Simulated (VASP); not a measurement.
BP, 4 atoms in the cell. The cell holds a slab with vacuum, 4 atoms: a = 3.206 Å, b = 3.206 Å, c = 17.500 Å, α = 90.00°, β = 90.00°, γ = 120.00°.  This cell differs from its parent crystal: layers slid over each other.

```yaml
Program: VASP 6.6.1
Task: single point
Functional: PBE
Dispersion: D3(BJ)
Potentials_or_basis: VASP PAW PBE potentials, release 64 (B, P)
Cutoff: 420 eV
k_mesh: 9 × 9 × 1
Occupations: gaussian, width 0.05 eV
Spin: no spin polarisation
Dipole_correction: yes
Further_INCAR_settings: ALGO = Normal; EDIFF = 1e-06; NBANDS = 16; NELMDL = -8
```

Potentials or basis: VASP PAW PBE potentials, release 64 (B, P).

Launch:

```bash
$ cat potpaw_PBE.64/B/POTCAR potpaw_PBE.64/P/POTCAR > POTCAR
$ mpirun -np 1 vasp_std > vasp.out
```

Hardware: 1 thread of Intel Xeon 8481C, with other jobs on the host.

Task: Estimate the wall time of this run.

Result: It took 73 s on 1 thread of Intel Xeon 8481C, with other jobs on the host, peak memory 0.26 GiB. Counts: scf iterations 24, k points 25.
